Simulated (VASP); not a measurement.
## Pt: elastic constants with RPBE+D3(BJ)

Crystal: Pt.

```xyz
1
Lattice="0.0000 2.0544 2.0544 2.0544 0.0000 2.0544 2.0544 2.0544 0.0000" Properties=species:S:1:pos:R:3 pbc="T T T"
Pt    0.0000    0.0000    0.0000
```

- Program: VASP 6.6.1
- Task: elastic constants
- Functional: RPBE
- Dispersion: D3(BJ)
- Potentials or basis: VASP PAW PBE potentials, release 64 (Pt_sv_GW)
- Cutoff: 570 eV
- k mesh: 8 × 8 × 8
- Occupations: fermi-dirac, width 0.1 eV
- Spin: no spin polarisation
- Dipole correction: no
- Ions in elastic constants: relaxed
- Further INCAR settings: ALGO = Normal; EDIFF = 1e-08; NBANDS = 15; IBRION = 6; POTIM = 0.015; NSW = 1; ISIF = 3

* Elastic constants C11, C12, C44: 154, 47, 67 GPa
* Voigt bulk modulus: 83 GPa
* Dispersion energy per atom: -3.691 eV

Elastic tensor in Voigt notation (GPa, in the Cartesian axes of the cell as first typed):
```
154  47  47   0   0   0
 47 154  47   0   0   0
 47  47 154   0   0   0
  0   0   0  67   0   0
  0   0   0   0  67   0
  0   0   0   0   0  67
```

Clamped-ion elastic tensor (GPa):
```
154  47  47   0   0   0
 47 154  47   0   0   0
 47  47 154   0   0   0
  0   0   0  67   0   0
  0   0   0   0  67   0
  0   0   0   0   0  67
```

It took 3.7 min on 1 thread of Intel(R) Xeon(R) Platinum 8259CL CPU @ 2.50GHz (Skylake/Cascade Lake) (shared host), peak memory 0.21 GiB.

Note on the elastic constants: the cell is under a tension of 57.1 GPa (a pressure of −57.1 GPa), the mean of the first three numbers on OUTCAR's first "in kB" line. With IBRION = 6, VASP's tables follow a convention in which the nine constants of the upper-left block (C11, C12, …, C33) lack the cell's pressure, while stability, moduli and sound speeds follow from the slopes of stress against strain, which include it. So 57.1 GPa was taken from those nine, and the others, such as C44, are unchanged. That makes C11 154 GPa in place of 211, and the Voigt bulk modulus 83 GPa in place of 140.

Caveat: the cell is under stress, which shifts elastic constants; the dispersion term is far too large for a dense solid, which distorts pressure and volume; the PAW data sets were made with another functional, which shifts forces and pressure a little.
